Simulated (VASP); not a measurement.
# CsI in VASP: notebook, part 3 of 3

VASP 6.6.1.

## Step 5: Electric field gradients, LDA (equal xy, yz and zx shear strains of -2 %)

The input, INCAR:

```
SYSTEM = CsI
  ALGO = Normal
  EDIFF = 1E-8
  ENCUT = 400
  GGA = CA
  GGA_COMPAT = .False.
  ISIF = 2
  ISMEAR = -1
  LASPH = .True.
  LCHARG = .False.
  LEFG = .True.
  LREAL = .False.
  LWAVE = .False.
  NBANDS = 15
  NELM = 120
  PREC = Accurate
  SIGMA = 0.01
```

The input, KPOINTS:

```
k-points
0
Gamma
  7 7 7
  0 0 0
```

The input, POSCAR:

```
CsI
1.0
    4.5667000000     -0.0456670000     -0.0456670000
   -0.0456670000      4.5667000000     -0.0456670000
   -0.0456670000     -0.0456670000      4.5667000000
Cs I
1 1
Direct
    0.0000000000      0.0000000000      0.0000000000
    0.5000000000      0.5000000000      0.5000000000
```

Potentials or basis: VASP PAW LDA potentials, release 64 (Cs_sv, I).

Launch:

```
$ cat potpaw_LDA.64/Cs_sv/POTCAR potpaw_LDA.64/I/POTCAR > POTCAR
$ mpirun -np 1 vasp_std > vasp.out
```

OUTCAR:

```text
SYSTEM = CsI
   EDIFF = 1E-8
   ENCUT = 400
   GGA = CA
   ISIF = 2
   ISMEAR = -1
   LASPH = .True.
   LREAL = .False.
   NELM = 120
   PREC = Accurate

 ion  position               nearest neighbor table
   1  0.000  0.000  0.000-
   2  0.500  0.500  0.500-

  LATTYP: Found a trigonal (rhomboedric) cell.
 ALAT       =     4.5671566472
 COS(alpha) =    -0.0198960208

  Lattice vectors:

 A1 = (   4.5667000000,  -0.0456670000,  -0.0456670000)
 A2 = (  -0.0456670000,   4.5667000000,  -0.0456670000)
 A3 = (  -0.0456670000,  -0.0456670000,   4.5667000000)

Analysis of symmetry for initial positions (statically):
=====================================================================
 Subroutine PRICEL returns:
 Original cell was already a primitive cell.

 Routine SETGRP: Setting up the symmetry group for a
 trigonal (rhombohedral) supercell.

 Subroutine GETGRP returns: Found 12 space group operations
 (whereof 12 operations were pure point group operations)
 out of a pool of 12 trial point group operations.

The static configuration has the point symmetry D_3d.

Analysis of symmetry for dynamics (positions and initial velocities):
=====================================================================
 Subroutine PRICEL returns:
 Original cell was already a primitive cell.

 Routine SETGRP: Setting up the symmetry group for a
 trigonal (rhombohedral) supercell.

 Subroutine GETGRP returns: Found 12 space group operations
 (whereof 12 operations were pure point group operations)
[... 574 lines left out ...]
      2      -9.9503      2.00000
      3      -6.6639      2.00000
      4      -6.5671      2.00000
      5      -6.3648      2.00000
      6      -0.4600      2.00000
      7      -0.0986      2.00000
      8       0.3484      2.00000
      9       5.5459      0.00000
     10       6.1713      0.00000
     11       6.7184      0.00000
     12       7.2581      0.00000
     13       8.0726      0.00000
     14       8.5893      0.00000
     15       9.9206      0.00000

 [... further k-points ...]

------------------------ aborting loop because EDIFF is reached ----------------------------------------

  FORCE on cell =-STRESS in cart. coord.  units (eV):
  Direction    XX          YY          ZZ          XY          YZ          ZX
  --------------------------------------------------------------------------------------
  -------------------------------------------------------------------------------------
  Total       -0.7953278     -0.7953278     -0.7953278      0.0697234      0.0697234      0.0697234
  in kB      -13.3838321    -13.3838321    -13.3838321      1.1733108      1.1733108      1.1733108
  external PRESSURE =     -13.3838321 kB  Pullay stress =       0.0000000 kB

 VOLUME and BASIS-vectors are now :
 -----------------------------------------------------------------------------
  energy-cutoff  :      400.00
  volume of cell :       95.21
      direct lattice vectors                 reciprocal lattice vectors
     4.566700000 -0.045667000 -0.045667000     0.219020750  0.002212331  0.002212331
    -0.045667000  4.566700000 -0.045667000     0.002212331  0.219020750  0.002212331
    -0.045667000 -0.045667000  4.566700000     0.002212331  0.002212331  0.219020750

 POSITION                                       TOTAL-FORCE (eV/Angst)
 -----------------------------------------------------------------------------------
      0.00000      0.00000      0.00000        -0.000000     -0.000000      0.000000
      2.23768      2.23768      2.23768         0.000000      0.000000      0.000000
 -----------------------------------------------------------------------------------
    total drift:                               -0.000000     -0.000000     -0.000000

  FREE ENERGIE OF THE ION-ELECTRON SYSTEM (eV)
  ---------------------------------------------------
  free  energy   TOTEN  =        -6.1406611747 eV

  energy  without entropy=       -6.1406611747  energy(sigma->0) =       -6.14066117

 Electric field gradients (V/A^2)
---------------------------------------------------------------------
 ion       V_xx      V_yy      V_zz      V_xy      V_xz      V_yz
---------------------------------------------------------------------
   1       0.000     0.000    -0.000    -6.468    -6.468    -6.468
   2       0.000     0.000    -0.000    -3.068    -3.068    -3.068
---------------------------------------------------------------------

 Electric field gradients after diagonalization (V/A^2)
 (convention: |V_zz| > |V_xx| > |V_yy|)
----------------------------------------------------------------------
 ion       V_xx      V_yy      V_zz     asymmetry (V_yy - V_xx)/ V_zz
----------------------------------------------------------------------
   1       6.468     6.468   -12.937       0.000
   2       3.068     3.068    -6.136       0.000
----------------------------------------------------------------------

           NMR quadrupolar parameters

 Cq : quadrupolar parameter    Cq=e*Q*V_zz/h
 eta: asymmetry parameters     (V_yy - V_xx)/ V_zz
 Q  : nuclear electric quadrupole moment in mb (millibarn)
----------------------------------------------------------------------
 ion       Cq(MHz)       eta       Q (mb)
----------------------------------------------------------------------
   1      -0.031       0.000       1.000
   2      -0.015       0.000       1.000
----------------------------------------------------------------------
```

It took 63 s on 1 thread of Intel Xeon 8259CL, shared host; peak memory 0.17 GiB.

What came out:

```
Free energy                             : -6.1407 eV
Pressure                                : -1.3 GPa
Band gap on the k mesh                  : 3.56 eV (least direct gap 3.63 eV)
Largest electric field gradient by atom : Cs -12.9; I -6.1 V/Å²
```

Stress tensor (GPa, compression positive):
```
-1.34  0.12  0.12
 0.12 -1.34  0.12
 0.12  0.12 -1.34
```

Electric field gradients, principal values (V/Å²):
```
atom  least  middle  greatest (by size)
1 Cs  6.468   6.468             -12.937
 2 I  3.068   3.068              -6.136
```

Caveat: the cell differs from its parent crystal (equal xy, yz and zx shear strains of -2 %); without QUAD_EFG the Cq values of the log hold for a quadrupole moment of 1 mb, not for the nuclei; spin-orbit coupling is left out, which moves the levels of the heavy elements; an odd mesh through Γ misses points on the zone boundary, where band edges can lie.

## Step 6: The runs side by side

| cell | gap on the mesh (eV) | pressure (GPa) |
| --- | --- | --- |
| a = 4.612, b = 4.612, c = 4.567 Å, 2 atoms | 3.47 | -1.5 |
| a = 4.567, b = 4.567, c = 4.658 Å, 2 atoms | 3.46 | -1.5 |
| a = 4.658, b = 4.658, c = 4.567 Å, 2 atoms | 3.38 | -1.7 |
| a = 4.567 Å, angles 91.1°, 2 atoms | 3.56 | -1.3 |

Alike in all rows: task electric field gradients; level LDA; potentials or basis VASP PAW LDA potentials, release 64 (Cs_sv, I); no spin polarisation; k mesh 7 × 7 × 7; cutoff (eV) 400; smearing fermi-dirac 0.01 eV.

Caveats: spin-orbit coupling is left out, which moves the levels of the heavy elements; an odd mesh through Γ misses points on the zone boundary, where band edges can lie.

Absolute energies hang on the potentials; compare differences alone.
